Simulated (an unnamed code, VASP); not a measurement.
One calculation of GaSb3, two programs

File INCAR:

```
ALGO = Normal
EDIFF = 1E-6
ENCUT = 520
GGA = CA
ISIF = 2
ISMEAR = 0
LASPH = T
LCHARG = F
LREAL = F
LWAVE = F
NBANDS = 22
NELM = 100
PREC = Accurate
SIGMA = 0.15
```

Contents of KPOINTS:

```
k-points
0
Gamma
  10 10 10
```

POSCAR

```
GaSb3
1.0
   -0.0483537151      3.6220011279      4.0204212520
    3.5736474128      0.0000000000      3.9720675369
    3.6220011279      3.6220011279     -0.0483537151
Ga Sb
1 3
Direct
    0.0000000000      0.0000000000      0.0000000000
    0.2500000000      0.2500000000      0.2500000000
    0.7500000000      0.7500000000      0.7500000000
    0.5000000000      0.5000000000      0.5000000000
```

Input for the unnamed code:

```yaml
crystal:
  lattice:
    - [-0.0483537151, 3.6220011279, 4.020421252]
    - [3.5736474128, 0.0, 3.9720675369]
    - [3.6220011279, 3.6220011279, -0.0483537151]
  atoms:
    - { symbol: Ga, position: [0.0, 0.0, 0.0] }
    - { symbol: Sb, position: [0.25, 0.25, 0.25] }
    - { symbol: Sb, position: [0.75, 0.75, 0.75] }
    - { symbol: Sb, position: [0.5, 0.5, 0.5] }
basis:
  ecutwfc: 420
kpoints:
  mp_grid: { grid: [10, 10, 10] }
hamiltonian:
  xc: lda
  pseudopotentials: { kind: paw, paw: { folder: soft_1 } }
scf:
  occupations: { method: gaussian, width: 0.15 }
output:
  forces: true
  stress: true
  eigenvalues: true
```

Change from the starting cell: engineering shear strain xz -0.0267, normal strain along z +0.1100.

Alike in both runs: task single point; functional LDA; k mesh 10 × 10 × 10; occupations gaussian, width 0.15 eV; no spin polarisation.

|  | VASP | unnamed code |
| --- | --- | --- |
| version | VASP 6.6.1 | unnamed code |
| potentials or method | VASP PAW LDA potentials, release 64 (Ga_d, Sb) | scalar-relativistic, plane waves, PAW |
| plane-wave cutoff (eV) | 520 | 420 |
| valence electrons in the cell | 28 | 58 |

VASP gave:

- gap on the k mesh at the Fermi level (eV): none
- pressure (GPa): -4.8
- traceless stress, the component that is largest in VASP (GPa): -0.69
- rms of the force components (eV/Å): 0.019

Problem. Which values does the unnamed code return?

Solution. gap on the k mesh at the Fermi level (eV): none; pressure (GPa): -4.9; traceless stress, the component that is largest in VASP (GPa): -0.66; rms of the force components (eV/Å): 0.019.

The unnamed code warns that its potentials were made for another functional, while VASP's fit it. LDA's correlation is that of Perdew and Zunger in VASP and of Perdew and Wang (1992) in the unnamed code. Atom by atom the forces differ by 0.000 eV/Å (rms over components). A gap of «none» marks a metal or a gap that the smearing closes. VASP's potentials hold 28 valence electrons a cell and the unnamed code's 58, so a difference there can come from the potentials and not from the codes.

Spin-orbit coupling is off throughout.

Run times:

- unnamed code: 55 s of wall time on 2 threads of an Arm Neoverse N1, started by `dft run input.yaml --threads 2 --pin off --max-ram 4096MiB --backend cpu --events-out ev --progress --plain --runs-dir out`.

Each time is that of a single run on a shared host, so it is rough. A time includes anything else that the run computed. The unnamed code was a development build. These times show the scale of the cost.
